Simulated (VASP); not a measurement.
Input of a VASP 6.6.1 run:

File INCAR:

```
SYSTEM = Ga3As2P
PREC = Accurate
ENCUT = 500
EDIFF = 1E-7
ISMEAR = 0
SIGMA = 0.1
LREAL = .FALSE.
LASPH = .TRUE.
NELM = 120
ALGO = Normal
ISIF = 3
LWAVE = .FALSE.
LCHARG = .FALSE.
GGA = PE
IBRION = 2
NSW = 80
EDIFFG = -0.025
GGA_COMPAT = .FALSE.
NELMIN = 4
```

Contents of KPOINTS:

```
Automatic mesh
0
G
  4 2 2
  0 0 0
```

The input POSCAR:

```
Ga3As2P
1.0
    1.9507392140     -3.5130293636     -0.0037619452
   -5.8678059346     -3.5220292686      0.1288968982
    0.1625576042      0.0832067634     -9.9585728498
Ga P As
6 2 4
Direct
    0.0133473028      0.0031320175      0.0051952617
    0.4932393479      0.4986225433      0.0053752472
    0.4890884172      0.8330658282      0.3289350039
    0.0043703736      0.3258872488      0.3268414385
    0.9892952292      0.6614407067      0.6614261917
    0.5140061358      0.1688688462      0.6685389593
    0.4847969038      0.8349775553      0.0848324826
    0.0122361275      0.3260687707      0.0904623795
    0.9958159406      0.6648240518      0.4045943587
    0.5096519444      0.1777392636      0.4098771769
    0.0096964772      0.0020760204      0.7621446080
    0.4844558002      0.5032971475      0.7517768920
```

Potentials or basis: VASP PAW PBE potentials, release 64 (Ga_d, P, As).

Launch:

```bash
$ cat potpaw_PBE.64/Ga_d/POTCAR potpaw_PBE.64/P/POTCAR potpaw_PBE.64/As/POTCAR > POTCAR
$ mpirun -np 1 vasp_std > vasp.out
```

(1) Predict the band gap on the k mesh.

(2) What does it give for the space group after relaxing (to 0.1 Å)?

(3) What does it give for the relaxed cell?

(4) Estimate the relaxed volume.

Answers

(1) 0.49 eV.

(2) P3m1 (No. 156).

(3) a = 4.028 Å, b = 6.909 Å, c = 9.801 Å, α = 89.72°, β = 89.99°, γ = 89.99°.

(4) 22.73 Å³/atom.

Caveat: the k points lie up to 0.45 Å⁻¹ apart in the final cell; semilocal functionals underestimate gaps, and a narrow one can read as zero.

The PBE cell relaxation behind this (12 atoms in its input) took 83 min of wall time on one MPI rank of Intel Xeon Platinum 8175M (Skylake/Cascade Lake). The host was shared with other jobs, which can slow a run.
